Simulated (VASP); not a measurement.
# VGe3 (Pm-3n) in VASP: a series of runs

The runs below take VGe3 through single point, with r2SCAN.

All numbers are computed with VASP 6.6.1; they aren't measurements. Logs are shortened: lines on timing, memory, paths and dates and some standing lists are left out, and cuts for length are marked.

## 1. The cell of the first run

Symmetry: Pm-3n, No. 223, cubic system. Conventional cell: a = 5.122 Å, b = 5.122 Å, c = 5.122 Å, α = 90.00°, β = 90.00°, γ = 90.00°. Within 3.8 Å of V (site symmetry m-3) lie 12 Ge at 2.86 Å. Within 3.4 Å of Ge (site symmetry -4m2) lie 10 Ge at 2.56 to 3.14 Å and 4 V at 2.86 Å.

## 2. Single point, r2SCAN, collinear spin, ferromagnetic start (16.80 Å³/atom)

POSCAR reads:

```
VGe3
1.0
    5.1219193631      0.0000000000      0.0000000000
    0.0000000000      5.1219193631      0.0000000000
    0.0000000000      0.0000000000      5.1219193631
V Ge
2 6
Direct
    0.0000000000      0.0000000000      0.0000000000
    0.5000000000      0.5000000000      0.5000000000
    0.2500000000      0.0000000000      0.5000000000
    0.5000000000      0.7500000000      0.0000000000
    0.7500000000      0.0000000000      0.5000000000
    0.5000000000      0.2500000000      0.0000000000
    0.0000000000      0.5000000000      0.7500000000
    0.0000000000      0.5000000000      0.2500000000
```

INCAR.step1 reads:

```
SYSTEM = VGe3
PREC     = Accurate       ! precision mode
ENCUT    = 550            ! plane-wave cutoff, eV
ISMEAR   = 0              ! smearing method
SIGMA    = 0.1            ! smearing width, eV
LREAL    = .False.        ! projectors in reciprocal space
LASPH    = .True.         ! aspherical terms in the spheres
NELM     = 200            ! most SCF steps
ISPIN    = 2              ! spin polarisation
MAGMOM   = 2.07 2.07 0 0 0 0 0 0 ! initial moments
LMAXMIX  = 4              ! l up to which the mixer works
NBANDS   = 69             ! bands
GGA      = PE             ! functional
ALGO     = Normal         ! electronic algorithm
EDIFF    = 1E-5           ! SCF threshold, eV
LWAVE    = .True.         ! write WAVECAR
LCHARG   = .False.        ! write CHGCAR
GGA_COMPAT= .False.      
KPAR     = 4
```

INCAR.step2 reads:

```
SYSTEM = VGe3
PREC     = Accurate       ! precision mode
ENCUT    = 550            ! plane-wave cutoff, eV
EDIFF    = 1E-6           ! SCF threshold, eV
ISMEAR   = 0              ! smearing method
SIGMA    = 0.1            ! smearing width, eV
LREAL    = .False.        ! projectors in reciprocal space
LASPH    = .True.         ! aspherical terms in the spheres
NELM     = 200            ! most SCF steps
ALGO     = Normal         ! electronic algorithm
ISIF     = 2              ! what is computed and relaxed
LWAVE    = .False.        ! write WAVECAR
LCHARG   = .False.        ! write CHGCAR
ISPIN    = 2              ! spin polarisation
MAGMOM   = 2.07 2.07 0 0 0 0 0 0 ! initial moments
LORBIT   = 11             ! projections on sites
LMAXMIX  = 4              ! l up to which the mixer works
METAGGA  = R2SCAN         ! meta-GGA
LMIXTAU  = .True.       
NBANDS   = 69             ! bands
ISTART   = 1            
GGA_COMPAT= .False.      
KPAR     = 4
```

KPOINTS reads:

```
regular mesh
0
Gamma
  8 8 8
  0 0 0
```

Potentials or basis: VASP PAW PBE potentials, release 64 (V_sv, Ge_d).

Run with:

```console
cat potpaw_PBE.64/V_sv/POTCAR potpaw_PBE.64/Ge_d/POTCAR > POTCAR
cp INCAR.step1 INCAR
mpirun -np 4 vasp_std > vasp.out
cp INCAR.step2 INCAR
mpirun -np 4 vasp_std > vasp.out
```

OUTCAR:

```text
SYSTEM = VGe3
   PREC = Accurate
   ENCUT = 550
   EDIFF = 1E-6
   ISMEAR = 0
   LREAL = .False.
   LASPH = .True.
   NELM = 200
   ISIF = 2
   ISPIN = 2
   LORBIT = 11
   METAGGA = R2SCAN
   ISTART = 1

 ion  position               nearest neighbor table
   1  0.000  0.000  0.000-   3 2.86   4 2.86   5 2.86   6 2.86   7 2.86   8 2.86   3 2.86   5 2.86
                             7 2.86   8 2.86   4 2.86   6 2.86
   2  0.500  0.500  0.500-   3 2.86   4 2.86   5 2.86   6 2.86   7 2.86   8 2.86   4 2.86   6 2.86
                             3 2.86   5 2.86   7 2.86   8 2.86
   3  0.250  0.000  0.500-   5 2.56   5 2.56   1 2.86   1 2.86   2 2.86   2 2.86
   4  0.500  0.750  0.000-   6 2.56   6 2.56   1 2.86   2 2.86   2 2.86   1 2.86
   5  0.750  0.000  0.500-   3 2.56   3 2.56   1 2.86   1 2.86   2 2.86   2 2.86
   6  0.500  0.250  0.000-   4 2.56   4 2.56   1 2.86   2 2.86   2 2.86   1 2.86
   7  0.000  0.500  0.750-   8 2.56   8 2.56   1 2.86   2 2.86   1 2.86   2 2.86
   8  0.000  0.500  0.250-   7 2.56   7 2.56   1 2.86   2 2.86   1 2.86   2 2.86

  LATTYP: Found a simple cubic cell.
 ALAT       =     5.1219193631

  Lattice vectors:

 A1 = (   5.1219193631,   0.0000000000,   0.0000000000)
 A2 = (   0.0000000000,   5.1219193631,   0.0000000000)
 A3 = (   0.0000000000,   0.0000000000,   5.1219193631)

Analysis of symmetry for initial positions (statically):
=====================================================================
 Subroutine PRICEL returns:
 Original cell was already a primitive cell.

 Routine SETGRP: Setting up the symmetry group for a
 simple cubic supercell.

 Subroutine GETGRP returns: Found 48 space group operations
 (whereof 24 operations were pure point group operations)
 out of a pool of 48 trial point group operations.

The static configuration has the point symmetry T_h .
 The point group associated with its full space group is O_h .

Analysis of symmetry for dynamics (positions and initial velocities):
=====================================================================
 Subroutine PRICEL returns:
 Original cell was already a primitive cell.

 Routine SETGRP: Setting up the symmetry group for a
 simple cubic supercell.

 Subroutine GETGRP returns: Found 48 space group operations
 (whereof 24 operations were pure point group operations)
 out of a pool of 48 trial point group operations.

The dynamic configuration has the point symmetry T_h .
 The point group associated with its full space group is O_h .

Analysis of structural, dynamic, and magnetic symmetry:
=====================================================================
 Subroutine PRICEL returns:
 Original cell was already a primitive cell.

 Routine SETGRP: Setting up the symmetry group for a
 simple cubic supercell.

 Subroutine GETGRP returns: Found 48 space group operations
 (whereof 24 operations were pure point group operations)
 out of a pool of 48 trial point group operations.

The overall configuration has the point symmetry T_h .
 The point group associated with its full space group is O_h .

 Subroutine INISYM returns: Found 48 space group operations
 (whereof 24 operations are pure point group operations),
 and found     1 'primitive' translations

----------------------------------------------------------------------------------------

                                     Primitive cell

  volume of cell :     134.3687

  direct lattice vectors                    reciprocal lattice vectors
     5.121919363  0.000000000  0.000000000     0.195239310  0.000000000  0.000000000
     0.000000000  5.121919363  0.000000000     0.000000000  0.195239310  0.000000000
     0.000000000  0.000000000  5.121919363     0.000000000  0.000000000  0.195239310

  length of vectors
     5.121919363  5.121919363  5.121919363     0.195239310  0.195239310  0.195239310

  position of ions in fractional coordinates (direct lattice)
     0.000000000  0.000000000  0.000000000
     0.500000000  0.500000000  0.500000000
     0.250000000  0.000000000  0.500000000
     0.500000000  0.750000000  0.000000000
     0.750000000  0.000000000  0.500000000
     0.500000000  0.250000000  0.000000000
     0.000000000  0.500000000  0.750000000
[... 70 lines left out ...]
   dimension x,y,z NGXF=    80 NGYF=   80 NGZF=   80
   ions per type =               2   6
   NGX,Y,Z   is equivalent  to a cutoff of  12.98, 12.98, 12.98 a.u.
   NGXF,Y,Z  is equivalent  to a cutoff of  25.97, 25.97, 25.97 a.u.
 SYSTEM =  VGe3
   PREC   = accura    normal or accurate (medium, high low for compatibility)
   ISTART =      1    job   : 0-new  1-cont  2-samecut
   ICHARG =      0    charge: 1-file 2-atom 10-const
   ISPIN  =      2    spin polarized calculation?
   LNONCOLLINEAR =      F non collinear calculations
   LSORBIT =      F    spin-orbit coupling
   LASPH  =      T    aspherical Exc in radial PAW
   ENCUT  =  550.0 eV  40.42 Ry    6.36 a.u.   9.79  9.79  9.79*2*pi/ulx,y,z
   NELM   =    200;   NELMIN=  2; NELMDL=  0     # of ELM steps
   EDIFF  = 0.1E-05   stopping-criterion for ELM
   LREAL  =      F    real-space projection
   EDIFFG = 0.1E-04   stopping-criterion for IOM
   NSW    =      0    number of steps for IOM
   IBRION =     -1    ionic relax: 0-MD 1-quasi-New 2-CG
   NFREE  =      0    steps in history (QN), initial steepest desc. (CG)
   ISIF   =      2    stress and relaxation
   ISYM   =      2    0-nonsym 1-usesym 2-fastsym
   POTIM  = 0.5000    time-step for ionic-motion
   TEBEG  =    0.0;   TEEND  =   0.0 temperature during run
   PSTRESS=    0.0 pullay stress
   NELECT =     110.0000    total number of electrons
   NUPDOWN=      -1.0000    fix difference up-down
   EMIN   =  10.00;   EMAX   =-10.00  energy-range for DOS
   EFERMI =   0.00;   METHOD = LEGACY
   ISMEAR =     0;   SIGMA  =   0.10  broadening in eV -4-tet -1-fermi 0-gaus
   EFERMI_NEDOS =   21; number of points for ismear=-14 and -15
   IALGO  =     38    algorithm
   IMIX   =      4    mixing-type and parameters
     AMIX     =   0.40;   BMIX     =  1.00
     AMIX_MAG =   1.60;   BMIX_MAG =  1.00
  volume/ion in A,a.u.               =      16.80       113.35
  Fermi-wavevector in a.u.,A,eV,Ry     =   1.531462  2.894044 31.910790  2.345377
  Thomas-Fermi vector in A             =   2.638804
   LORBIT       =     11    0 simple, 1 ext, 2 COOP (PROOUT), +10 PAW based schemes
   METAGGA = R2SCAN    functional components
   LHFCALC =     F    Hartree Fock is set to
   AEXX    =    0.0000 exact exchange contribution
   IVDW    =     0    specifies the selected vdW correction
   LEPSILON=     F    determine dielectric tensor
   LRPA    =     F    only Hartree local field effects (RPA)
 spin polarized calculation
 Gauss-broadening in eV      SIGMA  =   0.10
  energy-cutoff  :      550.00
  volume of cell :      134.37
 maximum number of plane-waves:      3956
 NGX is ok and might be reduce to    40

 number of electron     109.9999957 magnetization       4.1984928

 Free energy of the ion-electron system (eV)
  ---------------------------------------------------
  ext. energy  EPLUGINS =         0.00000000
  ---------------------------------------------------
  free energy    TOTEN  =      -109.37625542 eV

  energy without entropy =     -109.35420575  energy(sigma->0) =     -109.36523058

 E-fermi :   7.9902     XC(G=0): -12.9957

 val. band max:        7.9868385399   @ k =   0.3750   0.1250   0.1250
 cond. band min:       7.9955995369   @ k =   0.3750   0.3750   0.2500
 fundamental gap:      0.0087609970
 Fermi energy:         7.9902013439

 spin component 1

 k-point     1 :       0.0000    0.0000    0.0000
  band No.  band energies     occupation
      1     -59.8281      1.00000
      2     -59.8279      1.00000
      3     -32.5985      1.00000
      4     -32.5984      1.00000
      5     -32.5984      1.00000
      6     -32.5961      1.00000
[... 1669 lines left out ...]
     66      11.6599      0.00000
     67      12.5905      0.00000

 [... further k-points ...]

 spin component 2

 k-point     1 :       0.0000    0.0000    0.0000
  band No.  band energies     occupation
      1     -57.4233      1.00000
      2     -57.4231      1.00000
      3     -30.1795      1.00000
      4     -30.1795      1.00000
      5     -30.1795      1.00000
      6     -30.1767      1.00000
[... 1669 lines left out ...]
     66      12.0180      0.00000
     67      12.9629      0.00000

 [... further k-points ...]

 [bands above 67 left out]

------------------------ aborting loop because EDIFF is reached ----------------------------------------

  FORCE on cell =-STRESS in cart. coord.  units (eV):
  Direction    XX          YY          ZZ          XY          YZ          ZX
  --------------------------------------------------------------------------------------
  -------------------------------------------------------------------------------------
  Total       -2.0158957     -2.0158957     -2.0158957      0.0000000      0.0000000      0.0000000
  in kB      -24.0370098    -24.0370098    -24.0370098      0.0000000      0.0000000      0.0000000
  external PRESSURE =     -24.0370098 kB  Pullay stress =       0.0000000 kB

 VOLUME and BASIS-vectors are now :
 -----------------------------------------------------------------------------
  energy-cutoff  :      550.00
  volume of cell :      134.37
      direct lattice vectors                 reciprocal lattice vectors
     5.121919363  0.000000000  0.000000000     0.195239310  0.000000000  0.000000000
     0.000000000  5.121919363  0.000000000     0.000000000  0.195239310  0.000000000
     0.000000000  0.000000000  5.121919363     0.000000000  0.000000000  0.195239310

 POSITION                                       TOTAL-FORCE (eV/Angst)
 -----------------------------------------------------------------------------------
      0.00000      0.00000      0.00000         0.000000     -0.000000      0.000000
      2.56096      2.56096      2.56096         0.000000     -0.000000      0.000000
      1.28048      0.00000      2.56096        -0.000000     -0.000000     -0.000000
      2.56096      3.84144      0.00000        -0.000000      0.000000      0.000000
      3.84144      0.00000      2.56096         0.000000      0.000000      0.000000
      2.56096      1.28048      0.00000         0.000000     -0.000000      0.000000
      0.00000      2.56096      3.84144         0.000000     -0.000000     -0.000000
      0.00000      2.56096      1.28048         0.000000      0.000000      0.000000
 -----------------------------------------------------------------------------------
    total drift:                               -0.000000     -0.000000      0.000000

  FREE ENERGIE OF THE ION-ELECTRON SYSTEM (eV)
  ---------------------------------------------------
  free  energy   TOTEN  =      -109.3762554206 eV

  energy  without entropy=     -109.3542057462  energy(sigma->0) =     -109.36523058

 total charge

# of ion       s       p       d       tot
------------------------------------------
    1        2.186   6.126   3.044  11.356
    2        2.186   6.126   3.044  11.356
    3        1.181   1.080  10.045  12.307
    4        1.181   1.080  10.045  12.307
    5        1.181   1.080  10.045  12.307
    6        1.181   1.080  10.045  12.307
    7        1.181   1.080  10.045  12.307
    8        1.181   1.080  10.045  12.307
--------------------------------------------------
tot         11.460  18.734  66.361  96.554

 magnetization (x)

# of ion       s       p       d       tot
------------------------------------------
    1        0.035   0.031   1.898   1.964
    2        0.035   0.031   1.898   1.964
    3       -0.009  -0.030   0.005  -0.035
    4       -0.009  -0.030   0.005  -0.035
    5       -0.009  -0.030   0.005  -0.035
    6       -0.009  -0.030   0.005  -0.035
    7       -0.009  -0.030   0.005  -0.035
    8       -0.009  -0.030   0.005  -0.035
--------------------------------------------------
tot          0.014  -0.120   3.825   3.719
```

Wall time 14 min (4 MPI ranks of Oxide Virtual Turin-like, shared host); peak memory 0.62 GiB.

Results:

```
Free energy                                           : -109.3763 eV
Pressure                                              : -2.4 GPa
Net moment                                            : 4.20 μB per cell
Site moments                                          : V +1.96; Ge -0.04 μB
Valence electrons inside the program's atomic spheres : V 11.36; Ge 12.31
```

Levels at points of the mesh, in eV from the Fermi level:
Spin up:
```
           k point  band 54  band 55  band 56  band 57  band 58  band 59  band 60  band 61
(0.00, 0.00, 0.00)    -1.38    -1.38    -1.38     0.46     0.46     0.46     0.86     0.86
(0.50, 0.00, 0.00)    -0.82    -0.78    -0.78     0.10     0.10     0.63     0.63     1.93
(0.50, 0.50, 0.00)    -1.23    -1.09    -0.97     0.35     0.51     1.08     1.08     1.14
(0.50, 0.50, 0.50)    -1.19    -1.19    -1.19     1.48     1.48     1.48     1.48     1.48
```
Spin down:
```
           k point  band 49  band 50  band 51  band 52  band 53  band 54  band 55  band 56  band 57  band 58
(0.00, 0.00, 0.00)    -2.75    -2.75    -1.97    -1.97    -1.97     0.85     0.85     0.85     0.88     0.88
(0.50, 0.00, 0.00)    -1.62    -1.62    -0.78    -0.78    -0.16    -0.16     0.80     0.80     1.87     1.87
(0.50, 0.50, 0.00)    -2.84    -2.84    -0.92    -0.92     0.45     0.89     0.89     1.55     1.68     1.82
(0.50, 0.50, 0.50)    -0.43    -0.43     0.74     0.74     0.74     0.74     0.74     0.74     1.48     1.48
```

Caveat: the PAW data sets were made with another functional, which shifts forces and pressure a little.

## 3. Single point, r2SCAN, collinear spin, ferromagnetic start

This run uses another cell than the first one, of 16.31 Å³/atom.

Changes to POSCAR since step 2:

```diff
@@ -2,5 +2,5 @@
 1.0
-    5.1219193631      0.0000000000      0.0000000000
-    0.0000000000      5.1219193631      0.0000000000
-    0.0000000000      0.0000000000      5.1219193631
+    5.0717012335      0.0000000000      0.0000000000
+    0.0000000000      5.0717012335      0.0000000000
+    0.0000000000      0.0000000000      5.0717012335
 V Ge
```

INCAR.step1 reads:

```
PREC = Accurate
ENCUT = 550
ISMEAR = 0
SIGMA = 0.1
LREAL = F
LASPH = T
NELM = 200
ISPIN = 2
MAGMOM = 2.07 2.07 0 0 0 0 0 0
LMAXMIX = 4
NBANDS = 69
GGA = PE
ALGO = Normal
EDIFF = 1E-5
LWAVE = T
LCHARG = F
GGA_COMPAT = F
KPAR = 4
```

INCAR.step2 reads:

```
PREC = Accurate
ENCUT = 550
EDIFF = 1E-6
ISMEAR = 0
SIGMA = 0.1
LREAL = F
LASPH = T
NELM = 200
ALGO = Normal
ISIF = 2
LWAVE = F
LCHARG = T
ISPIN = 2
MAGMOM = 2.07 2.07 0 0 0 0 0 0
LORBIT = 11
LMAXMIX = 4
METAGGA = R2SCAN
LMIXTAU = T
LVHAR = T
NBANDS = 69
ISTART = 1
GGA_COMPAT = F
KPAR = 4
```

KPOINTS reads:

```
Automatic mesh
0
Gamma
  8 8 8
```

Potentials or basis: VASP PAW PBE potentials, release 64 (V_sv, Ge_d).

Run with:

```console
cat potpaw_PBE.64/V_sv/POTCAR potpaw_PBE.64/Ge_d/POTCAR > POTCAR
cp INCAR.step1 INCAR
mpirun -np 4 vasp_std > vasp.out
cp INCAR.step2 INCAR
mpirun -np 4 vasp_std > vasp.out
```

Wall time 17 min (4 MPI ranks of Oxide Virtual Turin-like, shared host); peak memory 0.62 GiB.

It converged, with:

- Free energy: -109.4070 eV
- Pressure: 0.0 GPa
- Net moment: 3.96 μB per cell
- Site moments: V +1.87; Ge -0.04 μB
- Valence electrons inside the program's atomic spheres: V 11.38; Ge 12.34

Levels at points of the mesh, in eV from the Fermi level:
Spin up:
| k point | band 52 | band 53 | band 54 | band 55 | band 56 | band 57 | band 58 | band 59 | band 60 | band 61 |
| --- | --- | --- | --- | --- | --- | --- | --- | --- | --- | --- |
| (0.00, 0.00, 0.00) | -2.70 | -2.70 | -1.42 | -1.42 | -1.42 | 0.44 | 0.44 | 0.44 | 0.91 | 0.91 |
| (0.50, 0.00, 0.00) | -2.25 | -0.84 | -0.84 | -0.80 | -0.80 | 0.18 | 0.18 | 0.67 | 0.67 | 1.93 |
| (0.50, 0.50, 0.00) | -1.75 | -1.26 | -1.26 | -1.11 | -0.98 | 0.45 | 0.53 | 1.16 | 1.16 | 1.19 |
| (0.50, 0.50, 0.50) | -1.22 | -1.22 | -1.22 | -1.22 | -1.22 | 1.56 | 1.56 | 1.56 | 1.56 | 1.56 |
Spin down:
| k point | band 49 | band 50 | band 51 | band 52 | band 53 | band 54 | band 55 | band 56 | band 57 | band 58 |
| --- | --- | --- | --- | --- | --- | --- | --- | --- | --- | --- |
| (0.00, 0.00, 0.00) | -2.77 | -2.77 | -2.12 | -2.12 | -2.12 | 0.77 | 0.77 | 0.77 | 0.81 | 0.81 |
| (0.50, 0.00, 0.00) | -1.75 | -1.75 | -0.92 | -0.92 | -0.17 | -0.17 | 0.72 | 0.72 | 1.82 | 1.82 |
| (0.50, 0.50, 0.00) | -2.97 | -2.97 | -1.04 | -1.04 | 0.46 | 0.79 | 0.79 | 1.44 | 1.68 | 1.70 |
| (0.50, 0.50, 0.50) | -0.58 | -0.58 | 0.65 | 0.65 | 0.65 | 0.65 | 0.65 | 0.65 | 1.54 | 1.54 |

Caveat: the PAW data sets were made with another functional, which shifts forces and pressure a little.
